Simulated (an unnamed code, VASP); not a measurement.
## MgI2 in VASP and in the unnamed code

File INCAR:

```
ALGO     = Normal         # electronic algorithm
EDIFF    = 1E-6           # SCF threshold, eV
EDIFFG   = -0.01          # ionic threshold
ENCUT    = 600            # plane-wave cutoff, eV
GGA      = PE             # functional
IBRION   = 2              # ionic algorithm
ISIF     = 3              # what is computed and relaxed
ISMEAR   = 0              # smearing method
LASPH    = T              # aspherical terms in the spheres
LCHARG   = F              # write CHGCAR
LREAL    = F              # projectors in reciprocal space
LWAVE    = F              # write WAVECAR
NELM     = 80             # most SCF steps
NSW      = 100            # ionic steps
PREC     = Accurate       # precision mode
SIGMA    = 0.02           # smearing width, eV
```

The input KPOINTS:

```
k-points
0
Gamma
  6 6 6
```

POSCAR

```
MgI2
1.0
    2.0512406750      1.1842843559      8.1098289429
   -2.0512406750      1.1842843559      8.1098289429
    0.0000000000     -2.3685687118      8.1098289429
Mg I
1 2
Direct
   -0.0000108561     -0.0000108561     -0.0000108561
    0.7426163309      0.7426163309      0.7426163309
    0.5906945252      0.5906945252      0.5906945252
```

Input for the unnamed code:

```yaml
crystal:
  lattice:
    - [2.051240675, 1.1842843559, 8.1098289429]
    - [-2.051240675, 1.1842843559, 8.1098289429]
    - [0.0, -2.3685687118, 8.1098289429]
  atoms:
    - { symbol: Mg, position: [-1.08561e-05, -1.08561e-05, -1.08561e-05] }
    - { symbol: I, position: [0.7426163309, 0.7426163309, 0.7426163309] }
    - { symbol: I, position: [0.5906945252, 0.5906945252, 0.5906945252] }
basis:
  ecutwfc: 420
kpoints:
  mp_grid: { grid: [6, 6, 6] }
hamiltonian:
  xc: pbe
scf:
  occupations: { method: gaussian, width: 0.02 }
output:
  forces: true
  stress: true
  eigenvalues: true
relax:
  adjacent_minimum: "off"
  f_tol: 0.01
  max_steps: 80
  cell: { stress_tol: 0.05 }
```

Alike in both runs: task relaxation of cell and atoms; functional PBE; k mesh 6 × 6 × 6; occupations gaussian, width 0.02 eV; no spin polarisation.

|  | VASP | unnamed code |
| --- | --- | --- |
| version | VASP 6.6.1 | unnamed code |
| potentials or method | VASP PAW PBE potentials, release 64 (Mg, I) | scalar-relativistic, plane waves, PAW |
| plane-wave cutoff (eV) | 600 | 420 |
| valence electrons in the cell | 16 | 44 |

The unnamed code gave:

| Quantity | Value |
| --- | --- |
| gap on the k mesh at the Fermi level, each at its own relaxed structure (eV) | 2.80 |
| relaxed volume (Å³/atom) | 39.40 |
| relaxed length of the cell vector where the two differ most in proportion (Å) | 8.449 |

Question: Which values does VASP return?

Answer: gap on the k mesh at the Fermi level, each at its own relaxed structure (eV): 2.78; relaxed volume (Å³/atom): 39.40; relaxed length of the cell vector where the two differ most in proportion (Å): 8.449.

VASP's potentials hold 16 valence electrons a cell and the unnamed code's 44, so a difference there can come from the potentials and not from the codes.

Spin-orbit coupling is off throughout. Noted on VASP's run: the relaxation stopped at its first step, so nothing moved.

Run times:

- unnamed code: 10 s of wall time on 1 thread of an Intel Xeon 6975P-C (Granite Rapids), started by `dft run input.yaml --threads 1 --pin off --max-ram 2560MiB --backend cpu --events-out ev --progress --plain --runs-dir out`.

Each time is that of a single run on a host shared with other jobs, which can slow it. The unnamed code's time covers its whole relaxation, of 2 steps. The unnamed code was a development build.
